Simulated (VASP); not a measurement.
Write the native input for VASP 6.6.1 that does the following.

```
Task                   : electric field gradients
Functional             : PBE
Potentials or basis    : VASP PAW PBE potentials, release 64 (As)
Cutoff                 : 520 eV
k mesh                 : 16 × 16 × 16
Occupations            : fermi-dirac, width 0.05 eV
Spin                   : no spin polarisation
Dipole correction      : no
Further INCAR settings : ALGO = Normal; EDIFF = 1e-08; NBANDS = 8
```

The structure of As lies in POSCAR:

```
As
1.0
   -1.6951355791      1.6951355791      1.6951355791
    1.6951355791     -1.6951355791      1.6951355791
    1.6951355791      1.6951355791     -1.6951355791
As
1
Direct
    0.0000000000      0.0000000000      0.0000000000
```

This cell differs from its parent crystal: volume scaled by 1.02.

These files were run (other wordings do the same):

INCAR

```
SYSTEM = As
PREC = Accurate ; ENCUT = 520
EDIFF = 1E-8 ; ISMEAR = -1
SIGMA = 0.05 ; LREAL = .FALSE.
LASPH = .TRUE. ; NELM = 60
ALGO = Normal ; ISIF = 2
LWAVE = .FALSE. ; LCHARG = .FALSE.
GGA = PE ; LEFG = .TRUE.
NBANDS = 8
```

KPOINTS

```
Automatic mesh
0
G
  16 16 16
  0 0 0
```

Potentials or basis: VASP PAW PBE potentials, release 64 (As).

Run with:

```sh
$ cat potpaw_PBE.64/As/POTCAR > POTCAR
$ mpirun -np 1 vasp_std > vasp.out
```

It gave:

The pressure is -1.5 GPa.

Caveat: without QUAD_EFG the Cq values of the log hold for a quadrupole moment of 1 mb, not for the nuclei.

Wall time 29 s on 1 thread of Intel Xeon 8259CL, with other jobs on the host, peak memory 0.15 GiB.
